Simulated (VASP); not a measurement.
# MgAl15N15 (a cell with a defect) in VASP: notebook, part 2 of 2

VASP 6.6.1.

## (3) Single point, PBE

The input, INCAR:

```
SYSTEM = MgAl15N15
PREC = Accurate
ENCUT = 520
EDIFF = 1E-6
ISMEAR = -1
SIGMA = 0.01
LREAL = Auto
LASPH = .True.
NELM = 120
ALGO = Normal
ISIF = 2
LWAVE = .False.
LCHARG = .True.
GGA = PE
LELF = .True.
LVHAR = .True.
NBANDS = 82
NELECT = 120.0
GGA_COMPAT = .False.
```

The input, KPOINTS:

```
regular mesh
0
Gamma
  1 1 1
  0 0 0
```

The input, POSCAR:

```
MgAl15N15
1.0
    6.2595139100      0.0000000600      0.0000000000
   -3.1297570100      5.4208980300      0.0000000000
    0.0000000000      0.0000000000     10.0348065900
Al Mg N
15 1 15
Direct
    0.3335922470      0.1709526678      0.1826011277
    0.3367818309      0.1679029885      0.7591820462
    0.1555600413      0.3353733977      0.9913161665
    0.3350584806      0.6607344318      0.2472505053
    0.1725893554      0.7887888623      0.5075987219
    0.3412803332      0.6637090312      0.7537332117
    0.1673221053      0.8243953244      0.9979413066
    0.8186418978      0.1661925655      0.2439558728
    0.7059625032      0.3706824859      0.5111355116
    0.8270771767      0.1624953920      0.7547072215
    0.6796717900      0.3487890657      0.9960837721
    0.8413495343      0.6779184794      0.2466836782
    0.6597560054      0.8328732500      0.5005173697
    0.8397826729      0.6810980264      0.7495004445
    0.6674394096      0.8351946366      1.0001674581
    0.1348913997      0.3056299865      0.5058753205
    0.1535589965      0.3276879552      0.1899048061
    0.3355230008      0.1679979913      0.9633238980
    0.1623481699      0.3233163547      0.7184361687
    0.3416620980      0.6468721529      0.4382363487
    0.1727198655      0.8330354057      0.1916702612
    0.3366411614      0.6669811828      0.9430135913
    0.1819607262      0.8404542871      0.6910927418
    0.7742384709      0.1533443258      0.4352689771
    0.6709391017      0.3497027521      0.1873898598
    0.8226051181      0.1658046223      0.9434616318
    0.6662499082      0.3436926778      0.6953171381
    0.8627236775      0.6973403534      0.4452095773
    0.6669514918      0.8332458820      0.1928117879
    0.8423228159      0.6773705997      0.9379620739
    0.6678075690      0.8367054563      0.6906810747
```

Potentials or basis: VASP PAW PBE potentials, release 64 (Al, Mg, N).

Launch:

```console
$ cat potpaw_PBE.64/Al/POTCAR potpaw_PBE.64/Mg/POTCAR potpaw_PBE.64/N/POTCAR > POTCAR
$ mpirun -np 1 vasp_gam > vasp.out
```

Wall time 82 s (1 thread of Intel Xeon Platinum 8259CL at 2.50GHz (Skylake/Cascade Lake), shared host); peak memory 0.42 GiB.

The run converged. Its results:

* Free energy: -227.5962 eV
* Largest force: 0.025 eV/Å

Forces in eV/Å, atoms in the order of the input:
```
Al  -0.001 -0.002  0.010
Al   0.009  0.002  0.002
Al   0.004  0.001  0.000
Al  -0.002 -0.002  0.000
Al   0.005 -0.003 -0.001
Al   0.000 -0.004  0.000
Al  -0.003 -0.003  0.000
Al   0.006 -0.003  0.005
Al  -0.010 -0.006 -0.008
Al  -0.003 -0.001 -0.001
Al  -0.003  0.001 -0.001
Al   0.002  0.003 -0.007
Al  -0.008 -0.001 -0.002
Al   0.001 -0.004 -0.002
Al   0.003 -0.002  0.004
Mg  -0.020  0.015 -0.004
N   -0.003  0.003  0.003
N   -0.004  0.003 -0.012
N   -0.002 -0.003 -0.011
N    0.008 -0.011 -0.002
N    0.001 -0.004 -0.001
N    0.000 -0.002  0.001
N    0.002  0.003  0.014
N    0.022  0.004  0.007
N    0.007  0.003  0.001
N    0.002  0.000  0.000
N    0.001 -0.002  0.013
N   -0.011  0.014 -0.011
N    0.001 -0.001 -0.007
N   -0.002  0.001  0.005
N   -0.003  0.001  0.006
```

Levels at points of the mesh, in eV from the Fermi level:
| k point | band 56 | band 57 | band 58 | band 59 | band 60 | band 61 | band 62 | band 63 | band 64 | band 65 |
| --- | --- | --- | --- | --- | --- | --- | --- | --- | --- | --- |
| (0.00, 0.00, 0.00) | -0.70 | -0.64 | -0.44 | -0.38 | -0.26 | 0.41 | 3.49 | 4.29 | 4.78 | 4.86 |

Caveat: the k points lie up to 1.16 Å⁻¹ apart; the cell carries a net charge on a neutralising background, which shifts energy and pressure; the cell is charged against a uniform background, so pressure and absolute levels hang on convention.

## (4) Single point, PBE

The input, INCAR:

```
SYSTEM = MgAl15N15
PREC = Accurate
ENCUT = 520
EDIFF = 1E-6
ISMEAR = -1
SIGMA = 0.01
LREAL = Auto
LASPH = .TRUE.
NELM = 120
ALGO = Normal
ISIF = 2
LWAVE = .FALSE.
LCHARG = .FALSE.
GGA = PE
NELECT = 120.0
NBANDS = 82
GGA_COMPAT = .FALSE.
```

The input, KPOINTS:

```
Automatic mesh
0
G
  1 1 1
  0 0 0
```

The input, POSCAR:

```
MgAl15N15
1.0
    6.2595139100      0.0000000600      0.0000000000
   -3.1297570100      5.4208980300      0.0000000000
    0.0000000000      0.0000000000     10.0348065900
Al Mg N
15 1 15
Direct
    0.3325776869      0.1602739943      0.1888424040
    0.3509652683      0.1571911101      0.7528133136
    0.1672631660      0.3311995503      0.9928708551
    0.3333597027      0.6753060028      0.2494768561
    0.1457966497      0.8018894595      0.5137255964
    0.3499149723      0.6515309750      0.7402860168
    0.1658450520      0.8167967679      0.9899311871
    0.8107145064      0.1633518923      0.2478633721
    0.6895393069      0.3674623554      0.5202875564
    0.8555371276      0.1625942683      0.7474909389
    0.6817024740      0.3396957384      0.9898117030
    0.8302504179      0.6701638603      0.2419316185
    0.6551004331      0.8489148726      0.4999064960
    0.8429351403      0.6736367165      0.7551218782
    0.6683564411      0.8301534054      0.9973060178
    0.1431473111      0.3381120584      0.4660207407
    0.1615361561      0.3240787745      0.2218527064
    0.3371774199      0.1613271408      0.9550997236
    0.2083608924      0.3186700761      0.6702341435
    0.3366513764      0.7011349335      0.4364170810
    0.1599898992      0.8237441409      0.1799809477
    0.3359422051      0.6534574088      0.9341001160
    0.1757760331      0.8228749120      0.6994236448
    0.7729378806      0.1674006684      0.4363517085
    0.6680075673      0.3421379538      0.1794966334
    0.8430313588      0.1652366350      0.9407497708
    0.6885384372      0.3376693213      0.7078443352
    0.8327548637      0.6839475544      0.4436486105
    0.6604342907      0.8346362421      0.1895636934
    0.8376481765      0.6701754819      0.9409733925
    0.6797360308      0.8380788449      0.6903831118
```

Launch:

```console
$ cat potpaw_PBE.64/Al/POTCAR potpaw_PBE.64/Mg/POTCAR potpaw_PBE.64/N/POTCAR > POTCAR
$ mpirun -np 1 vasp_gam > vasp.out
```

Run time: 72 s. Hardware: 1 thread of Intel Xeon Platinum 8259CL at 2.50GHz (Skylake/Cascade Lake), shared host; peak memory 0.41 GiB.

It converged, with:

```
Free energy   : -226.9544 eV
Largest force : 1.508 eV/Å
```

Forces on the atoms (eV/Å):
```
Al   0.044  0.007 -0.125
Al  -0.122  0.055  0.051
Al   0.006  0.013 -0.104
Al   0.034 -0.011 -0.007
Al   0.081 -0.055  0.011
Al  -0.119  0.029  0.076
Al  -0.001  0.000  0.018
Al   0.096 -0.002 -0.041
Al   0.424  0.002 -0.144
Al   0.259  0.205 -0.339
Al   0.050 -0.024 -0.006
Al   0.022 -0.001 -0.058
Al   0.053 -0.057  0.049
Al  -0.067  0.005 -0.064
Al  -0.010  0.061 -0.103
Mg   0.168 -0.038  0.132
N    0.051 -0.001  0.036
N    0.041  0.001  0.112
N   -1.154 -0.094  0.966
N    0.116 -0.076  0.022
N    0.021 -0.016  0.039
N   -0.019  0.069  0.051
N   -0.061  0.094  0.008
N    0.207 -0.088 -0.050
N    0.082 -0.004  0.010
N    0.000  0.042 -0.202
N   -0.187 -0.020 -0.208
N    0.046 -0.040 -0.013
N    0.024  0.010 -0.049
N    0.004 -0.021 -0.044
N   -0.091 -0.044 -0.024
```

Levels at points of the mesh, in eV from the Fermi level:
```tsv
k point	band 58	band 59	band 60	band 61	band 62	band 63
(0.00, 0.00, 0.00)	-0.62	-0.44	-0.28	0.49	3.55	3.99
```

Caveat: the k points lie up to 1.16 Å⁻¹ apart; the cell carries a net charge on a neutralising background, which shifts energy and pressure; the cell is charged against a uniform background, so pressure and absolute levels hang on convention.

## (5) Single point, PBE

The input, INCAR:

```
SYSTEM = MgAl15N15
ALGO = Normal
EDIFF = 1E-6
ENCUT = 520
GGA = PE
GGA_COMPAT = .FALSE.
ISIF = 2
ISMEAR = -1
LASPH = .TRUE.
LCHARG = .TRUE.
LELF = .TRUE.
LREAL = Auto
LVHAR = .TRUE.
LWAVE = .FALSE.
NBANDS = 82
NELECT = 120.0
NELM = 120
PREC = Accurate
SIGMA = 0.01
```

The input, KPOINTS:

```
k-points
0
G
  1 1 1
  0 0 0
```

The input, POSCAR:

```
MgAl15N15
1.0
    6.2595139100      0.0000000600      0.0000000000
   -3.1297570100      5.4208980300      0.0000000000
    0.0000000000      0.0000000000     10.0348065900
Al Mg N
15 1 15
Direct
    0.3299535458      0.1587122605      0.1936009411
    0.3624409944      0.1496536134      0.7468724915
    0.1677918078      0.3281613083      0.9968709322
    0.3321984861      0.6762870210      0.2472114413
    0.1425477618      0.8078028709      0.5104689317
    0.3595443983      0.6477557702      0.7328045572
    0.1681279011      0.8171068641      0.9860213958
    0.8031654465      0.1627772644      0.2472934558
    0.6503832171      0.3668587658      0.5262503021
    0.8222705404      0.1413636535      0.7646891777
    0.6784740750      0.3404858289      0.9874694556
    0.8297650334      0.6696480786      0.2425897279
    0.6537628337      0.8541169628      0.4937488287
    0.8517778867      0.6715053352      0.7556410711
    0.6672268262      0.8227487282      1.0003974576
    0.1303075647      0.3429806246      0.4557780919
    0.1573040194      0.3236122467      0.2157146708
    0.3356586727      0.1603955609      0.9448261822
    0.3241588308      0.3270083611      0.6088014697
    0.3327014907      0.7076209438      0.4311838959
    0.1605433855      0.8242331742      0.1752589832
    0.3360777101      0.6460182354      0.9283629850
    0.1783752783      0.8114203523      0.6967332093
    0.7584782097      0.1746697594      0.4357946474
    0.6625785328      0.3423034246      0.1762836168
    0.8405744428      0.1594304015      0.9495962792
    0.7091990754      0.3393197856      0.7172677356
    0.8317957940      0.6892114424      0.4414984943
    0.6588448246      0.8327360034      0.1895531302
    0.8400998196      0.6717938484      0.9403567389
    0.6919174810      0.8416644130      0.6886422711
```

Launch:

```console
$ cat potpaw_PBE.64/Al/POTCAR potpaw_PBE.64/Mg/POTCAR potpaw_PBE.64/N/POTCAR > POTCAR
$ mpirun -np 1 vasp_gam > vasp.out
```

Wall time 70 s (1 thread of Intel Xeon Platinum 8259CL at 2.50GHz (Skylake/Cascade Lake), shared host); peak memory 0.41 GiB.

It converged, with:

- Free energy: -225.7309 eV
- Largest force: 0.032 eV/Å

Forces on the atoms (eV/Å):
```
Al   0.004 -0.007  0.013
Al   0.015 -0.001  0.008
Al   0.010 -0.004 -0.011
Al  -0.003  0.011  0.005
Al   0.001 -0.001  0.010
Al  -0.013  0.005  0.000
Al   0.001  0.003 -0.006
Al   0.001 -0.003 -0.004
Al   0.031  0.005  0.009
Al   0.012  0.005 -0.006
Al  -0.007 -0.003 -0.001
Al   0.002  0.002  0.000
Al   0.002  0.001  0.006
Al   0.009  0.003 -0.006
Al   0.000 -0.004 -0.006
Mg  -0.003  0.018  0.004
N   -0.013 -0.005  0.007
N    0.000  0.007 -0.019
N   -0.018 -0.013  0.002
N    0.007 -0.020 -0.013
N    0.008 -0.002  0.009
N    0.004 -0.006  0.021
N   -0.003  0.000  0.008
N   -0.011  0.001 -0.013
N    0.008  0.006  0.003
N   -0.004  0.002  0.009
N   -0.024  0.008 -0.020
N   -0.005  0.004 -0.005
N   -0.004  0.003 -0.002
N   -0.004  0.003  0.004
N   -0.001 -0.016 -0.004
```

Levels at points of the mesh, in eV from the Fermi level:
```csv
k point,band 57,band 58,band 59,band 60,band 61,band 62,band 63,band 64
"(0.00, 0.00, 0.00)",-1.13,-0.82,-0.66,-0.27,0.69,2.38,3.23,3.84
```

Caveat: the k points lie up to 1.16 Å⁻¹ apart; the cell carries a net charge on a neutralising background, which shifts energy and pressure; the cell is charged against a uniform background, so pressure and absolute levels hang on convention.
